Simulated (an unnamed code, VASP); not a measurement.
TaN: VASP beside the unnamed code

```xyz
4
Lattice="0.0000 2.1790 2.1790 2.1790 0.0000 2.1790 4.3580 4.3580 0.0000" Properties=species:S:1:pos:R:3 pbc="T T T"
Ta    2.1790    2.1790    2.1790
Ta    4.3580    4.3580    2.1790
N     0.0000    0.0000    0.0000
N     2.1790    2.1790    0.0000
```

Alike in both runs: task single point; functional PBEsol; k mesh 7 × 7 × 7; occupations gaussian, width 0.05 eV; non-collinear spin, spin-orbit coupling; Hubbard terms Ta d U = 4.0 eV, J = 0.9 eV.

|  | VASP | unnamed code |
| --- | --- | --- |
| version | VASP 6.6.1 | unnamed code |
| potentials or method | VASP PAW PBE potentials, release 64 (Ta_pv, N) | plane waves, PAW |
| plane-wave cutoff (eV) | 520 | 420 |
| valence electrons in the cell | 32 | 36 |

|  | VASP | unnamed code | unnamed code less VASP |
| --- | --- | --- | --- |
| pressure (GPa) | 16.4 | 7.6 | -8.77 |

VASP's potentials were made for PBE, not for PBEsol. The programs project onto different local orbitals, so the same U acts differently, and such runs can settle in different states. VASP's potentials hold 32 valence electrons a cell and the unnamed code's 36, so a difference there can come from the potentials and not from the codes. The unnamed code's warnings: filled band counts differ across k points, seeded moment not kept, specified occupation not kept, stress scf threshold loose, symmetry narrowed by occupation matrices.

Run times:

- unnamed code: 167 s of wall time on 4 threads of an Arm Neoverse V1, started by `dft run input.yaml --threads 4 --pin off --max-ram 6144MiB --backend cpu --events-out ev --progress --plain --runs-dir out`.

Each run was timed once on a host shared with other jobs, which can slow it. A time includes anything else that the run computed. The unnamed code was a development build. These times show the scale of the cost.
